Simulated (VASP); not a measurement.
A run of VASP 6.6.1 is set up as follows.

Contents of INCAR:

```
SYSTEM = TaRh3N4
PREC = Accurate
ENCUT = 520
EDIFF = 1E-6
ISMEAR = 0
SIGMA = 0.2
LREAL = .FALSE.
LASPH = .TRUE.
NELM = 80
ALGO = Normal
ISIF = 2
LWAVE = .FALSE.
LCHARG = .FALSE.
GGA = PE
NBANDS = 48
```

KPOINTS

```
regular mesh
0
G
  6 6 6
  0 0 0
```

The input POSCAR:

```
TaRh3N4
1.0
    4.6487727090      0.0000000000      0.0000000000
    0.0000000000      4.6487727090      0.0000000000
    0.0000000000      0.0000000000      4.6487727090
Ta Rh N
1 3 4
Direct
    0.5000000000      0.5000000000      0.5000000000
    0.0000000000      1.0000000000      0.5000000000
    0.0000000000      0.5000000000      0.0000000000
    0.5000000000      1.0000000000      0.0000000000
    0.7458792538      0.7458792538      0.2541207462
    0.7458792538      0.2541207462      0.7458792538
    0.2541207462      0.7458792538      0.7458792538
    0.2541207462      0.2541207462      0.2541207462
```

Potentials or basis: VASP PAW PBE potentials, release 64 (Ta_pv, Rh_pv, N).

The run is started by

```bash
$ cat potpaw_PBE.64/Ta_pv/POTCAR potpaw_PBE.64/Rh_pv/POTCAR potpaw_PBE.64/N/POTCAR > POTCAR
$ mpirun -np 1 vasp_std > vasp.out
```

Problem. Predict the band gap on the k mesh.

Solution. Zero (bands 38 and 39 overlap by 0.61 eV).

Problem. What does it give for the largest force?

Solution. 0.083 eV/Å.

Problem. Estimate the pressure.

Solution. 0.4 GPa.

Forces in eV/Å, atoms in the order of the input:
```
Ta   0.000  0.000  0.000
Rh   0.000  0.000  0.000
Rh   0.000  0.000  0.000
Rh   0.000  0.000  0.000
N    0.048  0.048 -0.048
N    0.048 -0.048  0.048
N   -0.048  0.048  0.048
N   -0.048 -0.048 -0.048
```

Caveat: spin-orbit coupling is left out, which moves the levels of the heavy elements.

Timing: the PBE single point behind this (8 atoms in its input) took 2 min on one MPI rank of Intel Xeon 8259CL. The host was shared, so the time is rough.
